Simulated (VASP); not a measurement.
Input of a VASP 6.6.1 run:

File INCAR:

```
  PREC = Accurate
  ENCUT = 520
  EDIFF = 1E-6
  ISMEAR = -1
  SIGMA = 0.02
  LREAL = False
  LASPH = True
  NELM = 80
  ALGO = Normal
  ISIF = 2
  LWAVE = False
  LCHARG = True
  LDIPOL = True
  IDIPOL = 3
  DIPOL = 0.5 0.5 0.294
  GGA = PE
  LELF = True
  LVHAR = True
  LVACPOTAV = True
  NBANDS = 18
```

KPOINTS

```
regular mesh
0
Gamma
  12 12 1
```

File POSCAR:

```
TePdS
1.0
    4.0131658382      0.0000000000      0.0000000000
   -2.0065829191      3.4755035654      0.0000000000
    0.0000000000      0.0000000000     30.6553102384
Pd S Te
1 1 1
Direct
    0.3333333333      0.6666666667      0.2945200841
    0.6666666667      0.3333333333      0.3333345635
    0.6666666667      0.3333333333      0.2529062969
```

Potentials or basis: VASP PAW PBE potentials, release 64 (Pd, S, Te).

Launch:

```bash
$ cat potpaw_PBE.64/Pd/POTCAR potpaw_PBE.64/S/POTCAR potpaw_PBE.64/Te/POTCAR > POTCAR
$ mpirun -np 1 vasp_std > vasp.out
```

Problem. Predict the band gap on the k mesh.

Solution. 0.18 eV (least direct gap 0.47 eV).

Problem. Predict the largest force.

Solution. 0.042 eV/Å.

Forces in eV/Å, atoms in the order of the input:
```
Pd   0.000  0.000 -0.003
S    0.000  0.000 -0.039
Te   0.000  0.000  0.042
```

Caveat: spin-orbit coupling is left out, which moves the levels of the heavy elements.

Cost: the PBE single point behind this (3 atoms in its input) needed 2.5 min of wall time on one MPI rank of AMD EPYC 9R45 (Zen 5). The host was shared, so the time is rough.
